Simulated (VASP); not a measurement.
A run of VASP 6.6.1 is set up as follows.

File INCAR:

```
SYSTEM = BN
PREC     = Accurate       ! precision mode
ENCUT    = 1330           ! plane-wave cutoff, eV
EDIFF    = 1E-7           ! SCF threshold, eV
ISMEAR   = -1             ! smearing method
SIGMA    = 0.02           ! smearing width, eV
LREAL    = .FALSE.        ! projectors in reciprocal space
LASPH    = .TRUE.         ! aspherical terms in the spheres
NELM     = 120            ! most SCF steps
ALGO     = Normal         ! electronic algorithm
ISIF     = 3              ! what is computed and relaxed
LWAVE    = .FALSE.        ! write WAVECAR
LCHARG   = .FALSE.        ! write CHGCAR
GGA      = PE             ! functional
IVDW     = 12             ! dispersion correction
IBRION   = 2              ! ionic algorithm
NSW      = 80             ! ionic steps
EDIFFG   = -0.005         ! ionic threshold
GGA_COMPAT= .FALSE.      
NELMIN   = 4
```

File KPOINTS:

```
Automatic mesh
0
G
  12 12 8
  0 0 0
```

POSCAR

```
BN
1.0
    2.5080409239      0.0000000000      0.0000000000
   -1.2467107647      2.1762310413      0.0000000000
   -0.6306650796     -1.0881155206      3.0225400000
B N
1 1
Direct
    0.9796430000      0.9834990000      0.0018060000
    0.6685060000      0.3323850000      0.9849990000
```

Potentials or basis: VASP PAW PBE potentials, release 64 (B_h, N_h).

The run is started by

```sh
$ cat potpaw_PBE.64/B_h/POTCAR potpaw_PBE.64/N_h/POTCAR > POTCAR
$ mpirun -np 1 vasp_std > vasp.out
```

(1) Estimate the band gap on the k mesh.

(2) What does it give for the relaxed cell?

Results:

(1) 3.62 eV (least direct gap 4.53 eV).

(2) a = 2.504 Å, b = 2.504 Å, c = 3.549 Å, α = 100.11°, β = 100.24°, γ = 119.93°.

Run time: the PBE+D3(BJ) cell relaxation behind this (2 atoms in its input) took 51 min on one MPI rank of Intel Xeon Platinum 8488C (Sapphire Rapids). The host was shared with other jobs.
